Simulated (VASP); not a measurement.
Wanted: the native input for a VASP 6.6.1 run.

| Property | Result |
| --- | --- |
| Task | relaxation of cell and atoms |
| Functional | PBEsol |
| Potentials or basis | VASP PAW PBE potentials, release 64 (Ir) |
| Cutoff | 500 eV |
| k mesh | 13 × 13 × 13 |
| Occupations | fermi-dirac, width 0.05 eV |
| Spin | no spin polarisation |
| Dipole correction | no |
| Further INCAR settings | ALGO = Normal; EDIFF = 1e-07; IBRION = 2; EDIFFG = -0.005; NSW = 60; ISIF = 3 |

The structure of Ir lies in POSCAR:

```
Ir
1.0
    0.0000000000      2.5997657580      2.5997657580
    2.5997657580      0.0000000000      2.5997657580
    2.5997657580      2.5997657580      0.0000000000
Ir
2
Direct
   -0.1250000000     -0.1250000000     -0.1250000000
    0.1250000000      0.1250000000      0.1250000000
```

This isn't the form of Ir at room conditions, which is fcc.

These files were run (other wordings do the same):

INCAR

```
PREC     = Accurate       # precision mode
ENCUT    = 500            # plane-wave cutoff, eV
EDIFF    = 1E-7           # SCF threshold, eV
ISMEAR   = -1             # smearing method
SIGMA    = 0.05           # smearing width, eV
LREAL    = False          # projectors in reciprocal space
LASPH    = True           # aspherical terms in the spheres
NELM     = 120            # most SCF steps
ALGO     = Normal         # electronic algorithm
ISIF     = 3              # what is computed and relaxed
LWAVE    = False          # write WAVECAR
LCHARG   = False          # write CHGCAR
GGA      = PS             # functional
IBRION   = 2              # ionic algorithm
NSW      = 60             # ionic steps
EDIFFG   = -0.005         # ionic threshold
GGA_COMPAT= False        
NELMIN   = 4
```

KPOINTS

```
regular mesh
0
Gamma
  13 13 13
```

Potentials or basis: VASP PAW PBE potentials, release 64 (Ir).

Launch:

```sh
$ cat potpaw_PBE.64/Ir/POTCAR > POTCAR
$ mpirun -np 1 vasp_std > vasp.out
```

Results of the run:

| Property | Result |
| --- | --- |
| Relaxed volume | 20.84 Å³/atom |
| Relaxed cell | a = 3.892 Å, b = 3.892 Å, c = 3.892 Å, α = 60.00°, β = 60.00°, γ = 60.00° |
| Space group after relaxing (to 0.1 Å) | Fd-3m (No. 227) |
| Pressure after relaxing | 0.0 GPa |
| Band gap on the k mesh | zero (bands 9 and 10 overlap by 1.68 eV) |

Caveat: the volume moved by over 15 % at a fixed basis, so the end points are rough; the PAW data sets were made with another functional, which shifts forces and pressure a little; spin-orbit coupling is left out, which moves the levels of the heavy elements.

Run time: 3.1 min on 1 thread of Intel(R) Xeon(R) Processor (Emerald Rapids), on a shared host, peak memory 0.19 GiB.
